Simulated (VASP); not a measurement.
# C in VASP: a series of runs, part 2 of 3

VASP 6.6.1.

### 4 Relaxation of cell and atoms, PBE

File INCAR:

```
SYSTEM = C
PREC = Accurate ; ENCUT = 600
EDIFF = 1E-6 ; ISMEAR = 0
SIGMA = 0.1 ; LREAL = .FALSE.
LASPH = .TRUE. ; NELM = 60
ALGO = Normal ; ISIF = 3
LWAVE = .FALSE. ; LCHARG = .FALSE.
GGA = PE ; IBRION = 2
NSW = 90 ; EDIFFG = -0.04
```

File KPOINTS:

```
Automatic mesh
0
G
  12 12 2
  0 0 0
```

File POSCAR:

```
C
1.0
    2.4669762428      0.0000000000      0.0000000000
   -1.2334881214      2.1364640968      0.0000000000
    0.0000000000      0.0000000000     12.0778543202
C
4
Direct
    0.0000000000      0.0000000000      0.2500000000
    0.0000000000      0.0000000000      0.7500000000
    0.3333333333      0.6666666667      0.2500000000
    0.6666666667      0.3333333333      0.7500000000
```

Potentials or basis: VASP PAW PBE potentials, release 64 (C).

On the command line:

```sh
$ cat potpaw_PBE.64/C/POTCAR > POTCAR
$ mpirun -np 1 vasp_std > vasp.out
```

OUTCAR:

```text
SYSTEM = C
   PREC = Accurate
   ENCUT = 600
   EDIFF = 1E-6
   ISMEAR = 0
   LREAL = .FALSE.
   LASPH = .TRUE.
   NELM = 60
   ISIF = 3
   GGA = PE
   IBRION = 2
   NSW = 90
   EDIFFG = -0.04

 ion  position               nearest neighbor table
   1  0.000  0.000  0.250-   3 1.42   3 1.42   3 1.42
   2  0.000  0.000  0.750-   4 1.42   4 1.42   4 1.42
   3  0.333  0.667  0.250-   1 1.42   1 1.42   1 1.42
   4  0.667  0.333  0.750-   2 1.42   2 1.42   2 1.42

  LATTYP: Found a hexagonal cell.
 ALAT       =     2.4669762428
 C/A-ratio  =     4.8958129838

  Lattice vectors:

 A1 = (   2.4669762428,   0.0000000000,   0.0000000000)
 A2 = (  -1.2334881214,   2.1364640968,   0.0000000000)
 A3 = (   0.0000000000,   0.0000000000,  12.0778543202)

Analysis of symmetry for initial positions (statically):
=====================================================================
 Subroutine PRICEL returns:
 Original cell was already a primitive cell.

 Routine SETGRP: Setting up the symmetry group for a
 hexagonal supercell.

 Subroutine GETGRP returns: Found 24 space group operations
 (whereof 12 operations were pure point group operations)
 out of a pool of 24 trial point group operations.

The static configuration has the point symmetry D_3d.
 The point group associated with its full space group is D_6h.

Analysis of symmetry for dynamics (positions and initial velocities):
=====================================================================
 Subroutine PRICEL returns:
 Original cell was already a primitive cell.

 Routine SETGRP: Setting up the symmetry group for a
 hexagonal supercell.

 Subroutine GETGRP returns: Found 24 space group operations
 (whereof 12 operations were pure point group operations)
 out of a pool of 24 trial point group operations.

The dynamic configuration has the point symmetry D_3d.
 The point group associated with its full space group is D_6h.

 Subroutine INISYM returns: Found 24 space group operations
 (whereof 12 operations are pure point group operations),
 and found     1 'primitive' translations

----------------------------------------------------------------------------------------

                                     Primitive cell

  volume of cell :      63.6576

  direct lattice vectors                    reciprocal lattice vectors
     2.466976243  0.000000000  0.000000000     0.405354532  0.234031548  0.000000000
    -1.233488121  2.136464097  0.000000000     0.000000000  0.468063096  0.000000000
     0.000000000  0.000000000 12.077854320     0.000000000  0.000000000  0.082796163

  length of vectors
     2.466976243  2.466976243 12.077854320     0.468063096  0.468063096  0.082796163

  position of ions in fractional coordinates (direct lattice)
     0.000000000  0.000000000  0.250000000
     0.000000000  0.000000000  0.750000000
     0.333333333  0.666666667  0.250000000
     0.666666667  0.333333333  0.750000000

  ion indices of the primitive-cell ions
   primitive index   ion index
                 1           1
                 2           2
                 3           3
                 4           4

----------------------------------------------------------------------------------------

[... 50 lines left out ...]
 [... further k-points ...]
   k-points           NKPTS =     38   k-points in BZ     NKDIM =     38   number of bands    NBANDS=     12
   number of dos      NEDOS =    301   number of ions     NIONS =      4
   total plane-waves  NPLWV =  38400
   dimension x,y,z NGX =    20 NGY =   20 NGZ =   96
   dimension x,y,z NGXF=    40 NGYF=   40 NGZF=  192
   ions per type =               4
   NGX,Y,Z   is equivalent  to a cutoff of  13.48, 13.48, 13.21 a.u.
   NGXF,Y,Z  is equivalent  to a cutoff of  26.96, 26.96, 26.43 a.u.
 SYSTEM =  C
   PREC   = accura    normal or accurate (medium, high low for compatibility)
   ISTART =      0    job   : 0-new  1-cont  2-samecut
   ICHARG =      2    charge: 1-file 2-atom 10-const
   ISPIN  =      1    spin polarized calculation?
   LNONCOLLINEAR =      F non collinear calculations
   LSORBIT =      F    spin-orbit coupling
   LASPH  =      T    aspherical Exc in radial PAW
   ENCUT  =  600.0 eV  44.10 Ry    6.64 a.u.   4.93  4.93 24.12*2*pi/ulx,y,z
   NELM   =     60;   NELMIN=  2; NELMDL= -5     # of ELM steps
   EDIFF  = 0.1E-05   stopping-criterion for ELM
   LREAL  =      F    real-space projection
   EDIFFG = -.4E-01   stopping-criterion for IOM
   NSW    =     90    number of steps for IOM
   IBRION =      2    ionic relax: 0-MD 1-quasi-New 2-CG
   NFREE  =      1    steps in history (QN), initial steepest desc. (CG)
   ISIF   =      3    stress and relaxation
   ISYM   =      2    0-nonsym 1-usesym 2-fastsym
   POTIM  = 0.5000    time-step for ionic-motion
   TEBEG  =    0.0;   TEEND  =   0.0 temperature during run
   PSTRESS=    0.0 pullay stress
   NELECT =      16.0000    total number of electrons
   NUPDOWN=      -1.0000    fix difference up-down
   EMIN   =  10.00;   EMAX   =-10.00  energy-range for DOS
   EFERMI =   0.00;   METHOD = LEGACY
   ISMEAR =     0;   SIGMA  =   0.10  broadening in eV -4-tet -1-fermi 0-gaus
   EFERMI_NEDOS =   21; number of points for ismear=-14 and -15
   IALGO  =     38    algorithm
   IMIX   =      4    mixing-type and parameters
     AMIX     =   0.40;   BMIX     =  1.00
     AMIX_MAG =   1.60;   BMIX_MAG =  1.00
  volume/ion in A,a.u.               =      15.91       107.40
  Fermi-wavevector in a.u.,A,eV,Ry     =   1.033153  1.952376 14.522933  1.067405
  Thomas-Fermi vector in A             =   2.167386
   LORBIT       =      0    0 simple, 1 ext, 2 COOP (PROOUT), +10 PAW based schemes
   GGA     = PE    functional components
   LHFCALC =     F    Hartree Fock is set to
   AEXX    =    0.0000 exact exchange contribution
   IVDW    =     0    specifies the selected vdW correction
   LEPSILON=     F    determine dielectric tensor
   LRPA    =     F    only Hartree local field effects (RPA)
 conjugate gradient relaxation of ions
 non-spin polarized calculation
 Gauss-broadening in eV      SIGMA  =   0.10
  energy-cutoff  :      600.00
  volume of cell :       63.66
 maximum number of plane-waves:      2166
 NGX is ok and might be reduce to    20

 number of electron      16.0000001 magnetization

 Free energy of the ion-electron system (eV)
  ---------------------------------------------------
  ext. energy  EPLUGINS =         0.00000000
  ---------------------------------------------------
  free energy    TOTEN  =       -36.90118149 eV

  energy without entropy =      -36.89804896  energy(sigma->0) =      -36.89961523

 E-fermi :   0.7222     XC(G=0):  -6.7438

 val. band max:        0.7221489946   @ k =   0.3333   0.3333   0.5000
 cond. band min:       0.7221543479   @ k =   0.3333   0.3333   0.0000
 fundamental gap:      0.0000053533
 Fermi energy:         0.7221504122

 k-point     1 :       0.0000    0.0000    0.0000
  band No.  band energies     occupation
      1     -18.7911      2.00000
      2     -18.7906      2.00000
      3      -6.9010      2.00000
      4      -6.8734      2.00000
      5      -2.3250      2.00000
      6      -2.3250      2.00000
      7      -2.3249      2.00000
      8      -2.3249      2.00000
      9       3.4077      0.00000
     10       4.7340      0.00000
     11       6.0886      0.00000
     12       9.0194      0.00000
[... 331 lines left out ...]
 k-point    24 :       0.3333    0.0000    0.5000
  band No.  band energies     occupation
      1     -16.2088      2.00000
      2     -16.2088      2.00000
      3      -8.9122      2.00000
      4      -8.9122      2.00000
      5      -5.0641      2.00000
      6      -5.0641      2.00000
      7      -3.8966      2.00000
      8      -3.8966      2.00000
      9       5.6210      0.00000
     10       5.6210      0.00000
     11       7.3946      0.00000
     12       7.3946      0.00000

 [... further k-points ...]
[... 5 lines left out ...]
  --------------------------------------------------------------------------------------
  -------------------------------------------------------------------------------------
  Total        0.0014861      0.0014861     -0.0838406      0.0000000     -0.0000000      0.0000000
  in kB        0.0374032      0.0374032     -2.1101550      0.0000000     -0.0000000      0.0000000
  external PRESSURE =      -0.6784495 kB  Pullay stress =       0.0000000 kB

 VOLUME and BASIS-vectors are now :
 -----------------------------------------------------------------------------
  energy-cutoff  :      600.00
  volume of cell :       63.66
      direct lattice vectors                 reciprocal lattice vectors
     2.466976243  0.000000000  0.000000000     0.405354532  0.234031548  0.000000000
    -1.233488121  2.136464097  0.000000000     0.000000000  0.468063096  0.000000000
     0.000000000  0.000000000 12.077854320     0.000000000  0.000000000  0.082796163

 POSITION                                       TOTAL-FORCE (eV/Angst)
 -----------------------------------------------------------------------------------
      0.00000      0.00000      3.01946         0.000000     -0.000000      0.000000
      0.00000      0.00000      9.05839        -0.000000      0.000000      0.000000
     -0.00000      1.42431      3.01946         0.000000      0.000000     -0.000000
      1.23349      0.71215      9.05839        -0.000000      0.000000      0.000000
 -----------------------------------------------------------------------------------
    total drift:                                0.000000     -0.000000      0.000000

  FREE ENERGIE OF THE ION-ELECTRON SYSTEM (eV)
  ---------------------------------------------------
  free  energy   TOTEN  =       -36.9011814891 eV

  energy  without entropy=      -36.8980489617  energy(sigma->0) =      -36.89961523

 reached required accuracy - stopping structural energy minimisation
```

OSZICAR:

```text
N       E                     dE             d eps       ncg     rms          rms(c)
DAV:   1     0.961235009185E+02    0.96124E+02   -0.80946E+03   912   0.128E+03
DAV:   2    -0.299318849607E+02   -0.12606E+03   -0.11497E+03  1352   0.243E+02
DAV:   3    -0.392300281850E+02   -0.92981E+01   -0.92050E+01  1120   0.727E+01
DAV:   4    -0.394283228894E+02   -0.19829E+00   -0.19796E+00  1192   0.121E+01
DAV:   5    -0.394334665616E+02   -0.51437E-02   -0.51376E-02  1156   0.185E+00    0.888E+00
DAV:   6    -0.376047237180E+02    0.18287E+01   -0.16839E+00  1052   0.904E+00    0.520E+00
DAV:   7    -0.368957408900E+02    0.70898E+00   -0.22585E+00  1076   0.103E+01    0.135E+00
DAV:   8    -0.368988219861E+02   -0.30811E-02   -0.63705E-02  1092   0.179E+00    0.140E-01
DAV:   9    -0.368993682361E+02   -0.54625E-03   -0.20299E-03  1116   0.348E-01    0.104E-01
DAV:  10    -0.369012081889E+02   -0.18400E-02   -0.33875E-03   968   0.323E-01    0.442E-02
DAV:  11    -0.369011998573E+02    0.83316E-05   -0.14314E-04  1136   0.896E-02    0.142E-02
DAV:  12    -0.369011818014E+02    0.18056E-04   -0.14047E-05  1004   0.382E-02    0.166E-03
DAV:  13    -0.369011814891E+02    0.31235E-06   -0.24447E-07   788   0.474E-03
   1 F= -.36901181E+02 E0= -.36899615E+02  d E =-.369012E+02
```

Wall time 49 s (1 thread of AMD EPYC 7R13, shared host); peak memory 0.18 GiB.

What came out:

```
Free energy             : -36.9012 eV
Pressure after relaxing : -0.1 GPa
Band gap on the k mesh  : zero (filled and empty bands touch)
```

Stress tensor (GPa, compression positive):
```
 0.00  0.00  0.00
 0.00  0.00  0.00
 0.00  0.00 -0.21
```

Final structure:
```cif
data_structure
_symmetry_space_group_name_H-M 'P 1'
_symmetry_Int_Tables_number 1
_cell_length_a 2.4670
_cell_length_b 2.4670
_cell_length_c 12.0779
_cell_angle_alpha 90.000
_cell_angle_beta 90.000
_cell_angle_gamma 120.000
_cell_volume 63.66
loop_
_atom_site_label
_atom_site_type_symbol
_atom_site_fract_x
_atom_site_fract_y
_atom_site_fract_z
_atom_site_occupancy
C1 C 0.00000 0.00000 0.25000 1
C2 C 0.00000 0.00000 0.75000 1
C3 C 0.33333 0.66667 0.25000 1
C4 C 0.66667 0.33333 0.75000 1
```

Levels at points of the mesh, in eV from the Fermi level:
```
           k point  band 4  band 5  band 6  band 7  band 8  band 9  band 10  band 11  band 12
(0.00, 0.00, 0.00)   -7.60   -3.05   -3.05   -3.05   -3.05    2.69     4.01     5.37     8.30
(0.50, 0.00, 0.00)  -13.23   -6.42   -6.42   -2.36   -2.35    1.67     1.68     7.35     7.35
(0.00, 0.00, 0.50)   -7.61   -3.05   -3.05   -3.05   -3.05    3.14     3.14     6.90     6.90
(0.50, 0.00, 0.50)  -13.23   -6.42   -6.42   -2.36   -2.36    1.68     1.68     7.35     7.35
```

Caveat: the relaxation moved the vacuum too, so the length across it says nothing of the material; this functional lacks dispersion, which binds layers or chains, so the pressure and a relaxed spacing across them are unreliable.

[end of part 2 of 3]
